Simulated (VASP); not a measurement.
# CdS (P6_3mc) in VASP: single point with RPBE

Aim: the single point of CdS with RPBE.

Everything below comes from runs of VASP 6.6.1. Logs are shortened: lines on timing, memory, paths and dates and some standing lists are left out, and cuts for length are marked.

### 1 The cell of the first run

It takes space group P6_3mc (No. 186, hexagonal). Conventional cell: a = 4.150 Å, b = 4.150 Å, c = 6.737 Å, α = 90.00°, β = 90.00°, γ = 120.00°. Cd (site symmetry 3m) has 4 S at 2.53 to 2.54 Å within 3.3 Å. S (site symmetry 3m) has 4 Cd at 2.53 to 2.54 Å within 3.3 Å.

### 2 Single point, RPBE

The input, INCAR:

```
SYSTEM = CdS
PREC = Accurate ; ENCUT = 500
EDIFF = 1E-6 ; ISMEAR = 0
SIGMA = 0.01 ; LREAL = .FALSE.
LASPH = .TRUE. ; NELM = 120
ALGO = Normal ; ISIF = 2
LWAVE = .FALSE. ; LCHARG = .FALSE.
GGA = RP ; NBANDS = 26
GGA_COMPAT = .FALSE.
```

The input, KPOINTS:

```
Automatic mesh
0
G
  6 6 4
  0 0 0
```

The input, POSCAR:

```
CdS
1.0
    4.1500000000      0.0000000000      0.0000000000
   -2.0750000000      3.5940054257      0.0000000000
    0.0000000000      0.0000000000      6.7370000000
Cd S
2 2
Direct
    0.3333330000      0.6666670000      0.0000000000
    0.6666670000      0.3333330000      0.5000000000
    0.3333330000      0.6666670000      0.3750000000
    0.6666670000      0.3333330000      0.8750000000
```

Potentials or basis: VASP PAW PBE potentials, release 64 (Cd, S).

Started as:

```sh
> cat potpaw_PBE.64/Cd/POTCAR potpaw_PBE.64/S/POTCAR > POTCAR
> mpirun -np 1 vasp_std > vasp.out
```

OUTCAR:

```text
SYSTEM = CdS
   PREC = Accurate
   ENCUT = 500
   EDIFF = 1E-6
   ISMEAR = 0
   LREAL = .FALSE.
   LASPH = .TRUE.
   NELM = 120
   ISIF = 2
   GGA = RP

 ion  position               nearest neighbor table
   1  0.333  0.667  0.000-   3 2.53   4 2.54   4 2.54   4 2.54
   2  0.667  0.333  0.500-   4 2.53   3 2.54   3 2.54   3 2.54
   3  0.333  0.667  0.375-   1 2.53   2 2.54   2 2.54   2 2.54
   4  0.667  0.333  0.875-   2 2.53   1 2.54   1 2.54   1 2.54

  LATTYP: Found a hexagonal cell.
 ALAT       =     4.1500000000
 C/A-ratio  =     1.6233734940

  Lattice vectors:

 A1 = (   4.1500000000,   0.0000000000,   0.0000000000)
 A2 = (  -2.0750000000,   3.5940054257,   0.0000000000)
 A3 = (   0.0000000000,   0.0000000000,   6.7370000000)

Analysis of symmetry for initial positions (statically):
=====================================================================
 Subroutine PRICEL returns:
 Original cell was already a primitive cell.

 Routine SETGRP: Setting up the symmetry group for a
 hexagonal supercell.

 Subroutine GETGRP returns: Found 12 space group operations
 (whereof  6 operations were pure point group operations)
 out of a pool of 24 trial point group operations.

The static configuration has the point symmetry C_3v.
 The point group associated with its full space group is C_6v.

Analysis of symmetry for dynamics (positions and initial velocities):
=====================================================================
 Subroutine PRICEL returns:
 Original cell was already a primitive cell.

 Routine SETGRP: Setting up the symmetry group for a
 hexagonal supercell.

 Subroutine GETGRP returns: Found 12 space group operations
 (whereof  6 operations were pure point group operations)
 out of a pool of 24 trial point group operations.

The dynamic configuration has the point symmetry C_3v.
 The point group associated with its full space group is C_6v.

 Subroutine INISYM returns: Found 12 space group operations
 (whereof  6 operations are pure point group operations),
 and found     1 'primitive' translations

----------------------------------------------------------------------------------------

                                     Primitive cell

  volume of cell :     100.4832

  direct lattice vectors                    reciprocal lattice vectors
     4.150000000  0.000000000  0.000000000     0.240963855  0.139120547  0.000000000
    -2.075000000  3.594005426  0.000000000     0.000000000  0.278241094  0.000000000
     0.000000000  0.000000000  6.737000000     0.000000000  0.000000000  0.148434021

  length of vectors
     4.150000000  4.150000000  6.737000000     0.278241094  0.278241094  0.148434021

  position of ions in fractional coordinates (direct lattice)
     0.333333000  0.666667000  0.000000000
     0.666667000  0.333333000  0.500000000
     0.333333000  0.666667000  0.375000000
     0.666667000  0.333333000  0.875000000

  ion indices of the primitive-cell ions
   primitive index   ion index
                 1           1
                 2           2
                 3           3
                 4           4

----------------------------------------------------------------------------------------

 KPOINTS: Automatic mesh

Automatic generation of k-mesh.
 Grid dimensions read from file:
 generate k-points for:    6    6    4

 Generating k-lattice:

  Cartesian coordinates                     Fractional coordinates (reciprocal lattice)
     0.040160643  0.023186758  0.000000000     0.166666667  0.000000000  0.000000000
     0.000000000  0.046373516  0.000000000     0.000000000  0.166666667  0.000000000
     0.000000000  0.000000000  0.037108505     0.000000000  0.000000000  0.250000000

  Length of vectors
     0.046373516  0.046373516  0.037108505

  Shift w.r.t. Gamma in fractional coordinates (k-lattice)
     0.000000000  0.000000000  0.000000000

 Subroutine IBZKPT returns following result:
 ===========================================

 Found     21 irreducible k-points:

 Following reciprocal coordinates:
            Coordinates               Weight
  0.000000  0.000000  0.000000      1.000000
  0.166667 -0.000000  0.000000      6.000000
  0.333333  0.000000  0.000000      6.000000
  0.500000 -0.000000  0.000000      3.000000
  0.166667  0.166667  0.000000      6.000000
  0.333333  0.166667  0.000000     12.000000
[... 13 lines left out ...]
  0.333333  0.166667  0.500000     12.000000
  0.333333  0.333333  0.500000      2.000000
   k-points           NKPTS =     21   k-points in BZ     NKDIM =     21   number of bands    NBANDS=     26
   number of dos      NEDOS =    301   number of ions     NIONS =      4
   total plane-waves  NPLWV =  45000
   dimension x,y,z NGX =    30 NGY =   30 NGZ =   50
   dimension x,y,z NGXF=    60 NGYF=   60 NGZF=  100
   ions per type =               2   2
   NGX,Y,Z   is equivalent  to a cutoff of  12.02, 12.02, 12.34 a.u.
   NGXF,Y,Z  is equivalent  to a cutoff of  24.04, 24.04, 24.68 a.u.
 SYSTEM =  CdS
   PREC   = accura    normal or accurate (medium, high low for compatibility)
   ISTART =      0    job   : 0-new  1-cont  2-samecut
   ICHARG =      2    charge: 1-file 2-atom 10-const
   ISPIN  =      1    spin polarized calculation?
   LNONCOLLINEAR =      F non collinear calculations
   LSORBIT =      F    spin-orbit coupling
   LASPH  =      T    aspherical Exc in radial PAW
   ENCUT  =  500.0 eV  36.75 Ry    6.06 a.u.   7.57  7.57 12.28*2*pi/ulx,y,z
   NELM   =    120;   NELMIN=  2; NELMDL= -5     # of ELM steps
   EDIFF  = 0.1E-05   stopping-criterion for ELM
   LREAL  =      F    real-space projection
   EDIFFG = 0.1E-04   stopping-criterion for IOM
   NSW    =      0    number of steps for IOM
   IBRION =     -1    ionic relax: 0-MD 1-quasi-New 2-CG
   NFREE  =      0    steps in history (QN), initial steepest desc. (CG)
   ISIF   =      2    stress and relaxation
   ISYM   =      2    0-nonsym 1-usesym 2-fastsym
   POTIM  = 0.5000    time-step for ionic-motion
   TEBEG  =    0.0;   TEEND  =   0.0 temperature during run
   PSTRESS=    0.0 pullay stress
   NELECT =      36.0000    total number of electrons
   NUPDOWN=      -1.0000    fix difference up-down
   EMIN   =  10.00;   EMAX   =-10.00  energy-range for DOS
   EFERMI =   0.00;   METHOD = LEGACY
   ISMEAR =     0;   SIGMA  =   0.01  broadening in eV -4-tet -1-fermi 0-gaus
   EFERMI_NEDOS =   21; number of points for ismear=-14 and -15
   IALGO  =     38    algorithm
   IMIX   =      4    mixing-type and parameters
     AMIX     =   0.40;   BMIX     =  1.00
     AMIX_MAG =   1.60;   BMIX_MAG =  1.00
  volume/ion in A,a.u.               =      25.12       169.52
  Fermi-wavevector in a.u.,A,eV,Ry     =   1.162727  2.197236 18.394190  1.351935
  Thomas-Fermi vector in A             =   2.299285
   LORBIT       =      0    0 simple, 1 ext, 2 COOP (PROOUT), +10 PAW based schemes
   GGA     = RP    functional components
   LHFCALC =     F    Hartree Fock is set to
   AEXX    =    0.0000 exact exchange contribution
   IVDW    =     0    specifies the selected vdW correction
   LEPSILON=     F    determine dielectric tensor
   LRPA    =     F    only Hartree local field effects (RPA)
 non-spin polarized calculation
 Gauss-broadening in eV      SIGMA  =   0.01
  energy-cutoff  :      500.00
  volume of cell :      100.48
 maximum number of plane-waves:      2566
   NGX = 15   NGY = 15   NGZ = 25

 number of electron      35.9999973 magnetization

 Free energy of the ion-electron system (eV)
  ---------------------------------------------------
  ext. energy  EPLUGINS =         0.00000000
  ---------------------------------------------------
  free energy    TOTEN  =       -10.94390587 eV

  energy without entropy =      -10.94390587  energy(sigma->0) =      -10.94390587

 E-fermi :   1.4369     XC(G=0):  -8.8343

 val. band max:        1.3252086910   @ k =   0.0000   0.0000   0.0000
 cond. band min:       2.7085203250   @ k =   0.0000   0.0000   0.0000
 fundamental gap:      1.3833116340
 Fermi energy:         1.4368879459

 k-point     1 :       0.0000    0.0000    0.0000
  band No.  band energies     occupation
      1     -10.9475      2.00000
      2     -10.5330      2.00000
      3      -6.3467      2.00000
      4      -6.3254      2.00000
      5      -6.3254      2.00000
      6      -6.2402      2.00000
[... 18 lines left out ...]
     25       8.9815      0.00000
     26       9.2458      0.00000

 k-point     2 :       0.1667   -0.0000    0.0000
  band No.  band energies     occupation
      1     -10.8574      2.00000
      2     -10.4951      2.00000
      3      -6.3135      2.00000
      4      -6.2904      2.00000
      5      -6.2546      2.00000
      6      -6.1946      2.00000
[... 18 lines left out ...]
     25       9.0405      0.00000
     26       9.5530      0.00000

 k-point     3 :       0.3333    0.0000    0.0000
  band No.  band energies     occupation
      1     -10.6631      2.00000
      2     -10.4322      2.00000
      3      -6.2590      2.00000
      4      -6.2375      2.00000
      5      -6.1196      2.00000
      6      -6.0850      2.00000
[... 18 lines left out ...]
     25       9.8023      0.00000
     26      10.2548      0.00000

 k-point     4 :       0.5000   -0.0000    0.0000
  band No.  band energies     occupation
      1     -10.5483      2.00000
      2     -10.4183      2.00000
      3      -6.2423      2.00000
      4      -6.2216      2.00000
      5      -6.0421      2.00000
      6      -6.0364      2.00000
[... 18 lines left out ...]
     25       9.8293      0.00000
     26      11.6466      0.00000

 k-point     5 :       0.1667    0.1667    0.0000
  band No.  band energies     occupation
      1     -10.7145      2.00000
      2     -10.4456      2.00000
      3      -6.2594      2.00000
      4      -6.2572      2.00000
      5      -6.1378      2.00000
      6      -6.1359      2.00000
[... 18 lines left out ...]
     25       9.5767      0.00000
     26      10.0335      0.00000

 k-point     6 :       0.3333    0.1667    0.0000
  band No.  band energies     occupation
      1     -10.5496      2.00000
      2     -10.4189      2.00000
      3      -6.2516      2.00000
      4      -6.1984      2.00000
      5      -6.0665      2.00000
      6      -6.0469      2.00000
[... 340 lines left out ...]
 k-point    18 :       0.5000   -0.0000    0.5000
  band No.  band energies     occupation
      1     -10.4732      2.00000
      2     -10.4732      2.00000
      3      -6.2092      2.00000
      4      -6.2092      2.00000
      5      -6.1249      2.00000
      6      -6.1249      2.00000
[... 18 lines left out ...]
     25       9.7988      0.00000
     26       9.7988      0.00000

 k-point    19 :       0.1667    0.1667    0.5000
  band No.  band energies     occupation
      1     -10.5716      2.00000
      2     -10.5716      2.00000
      3      -6.2097      2.00000
      4      -6.2097      2.00000
      5      -6.1805      2.00000
      6      -6.1805      2.00000
[... 18 lines left out ...]
     25       9.4151      0.00000
     26       9.4151      0.00000

 k-point    20 :       0.3333    0.1667    0.5000
  band No.  band energies     occupation
      1     -10.4741      2.00000
      2     -10.4740      2.00000
      3      -6.1854      2.00000
      4      -6.1854      2.00000
      5      -6.1339      2.00000
      6      -6.1339      2.00000
[... 18 lines left out ...]
     25       9.9058      0.00000
     26       9.9058      0.00000

 k-point    21 :       0.3333    0.3333    0.5000
  band No.  band energies     occupation
      1     -10.4427      2.00000
      2     -10.4427      2.00000
      3      -6.1568      2.00000
      4      -6.1568      2.00000
      5      -6.1337      2.00000
      6      -6.1337      2.00000
[... 18 lines left out ...]
     25      10.7996      0.00000
     26      10.7997      0.00000

------------------------ aborting loop because EDIFF is reached ----------------------------------------

  FORCE on cell =-STRESS in cart. coord.  units (eV):
  Direction    XX          YY          ZZ          XY          YZ          ZX
  --------------------------------------------------------------------------------------
  -------------------------------------------------------------------------------------
  Total        2.7483436      2.7483436      3.1612826      0.0000000      0.0000000      0.0000000
  in kB       43.8216001     43.8216001     50.4058027      0.0000000      0.0000000      0.0000000
  external PRESSURE =      46.0163343 kB  Pullay stress =       0.0000000 kB

 VOLUME and BASIS-vectors are now :
 -----------------------------------------------------------------------------
  energy-cutoff  :      500.00
  volume of cell :      100.48
      direct lattice vectors                 reciprocal lattice vectors
     4.150000000  0.000000000  0.000000000     0.240963855  0.139120547  0.000000000
    -2.075000000  3.594005426  0.000000000     0.000000000  0.278241094  0.000000000
     0.000000000  0.000000000  6.737000000     0.000000000  0.000000000  0.148434021

 POSITION                                       TOTAL-FORCE (eV/Angst)
 -----------------------------------------------------------------------------------
     -0.00000      2.39600      0.00000         0.000000     -0.000000     -0.070722
      2.07500      1.19800      3.36850         0.000000      0.000000     -0.070722
     -0.00000      2.39600      2.52637        -0.000000      0.000000      0.070722
      2.07500      1.19800      5.89487         0.000000     -0.000000      0.070722
 -----------------------------------------------------------------------------------
    total drift:                               -0.001480      0.000854     -0.000710

  FREE ENERGIE OF THE ION-ELECTRON SYSTEM (eV)
  ---------------------------------------------------
  free  energy   TOTEN  =       -10.9439058737 eV

  energy  without entropy=      -10.9439058737  energy(sigma->0) =      -10.94390587
```

It took 50 s on 1 thread of Intel Xeon 8481C, shared host; peak memory 0.21 GiB.

What came out:

| Item | Value |
| --- | --- |
| Free energy | -10.9439 eV |
| Pressure | 4.6 GPa |
| Largest force | 0.071 eV/Å |
| Band gap on the k mesh | 1.38 eV |

Forces in eV/Å, atoms in the order of the input:
```
Cd   0.000  0.000 -0.071
Cd   0.000  0.000 -0.071
S    0.000  0.000  0.071
S    0.000  0.000  0.071
```

Levels at points of the mesh, in eV from the valence-band top:
```
           k point  band 14  band 15  band 16  band 17  band 18  band 19  band 20  band 21  band 22  band 23
(0.00, 0.00, 0.00)    -0.75    -0.75    -0.04     0.00     0.00     1.38     2.93     6.56     6.56     6.89
(0.50, 0.00, 0.00)    -3.42    -2.58    -1.83    -1.25    -0.72     3.83     4.02     5.27     6.53     7.09
(0.00, 0.00, 0.50)    -2.40    -0.39    -0.39    -0.39    -0.39     2.99     2.99     6.34     6.34     6.91
(0.50, 0.00, 0.50)    -4.03    -1.30    -1.30    -1.29    -1.29     3.63     3.63     5.50     5.50     8.10
```

Caveat: the cell stands under pressure; the PAW data sets were made with another functional, which shifts forces and pressure a little. Expect the measured gap to be larger: semilocal functionals such as RPBE lack the derivative discontinuity.
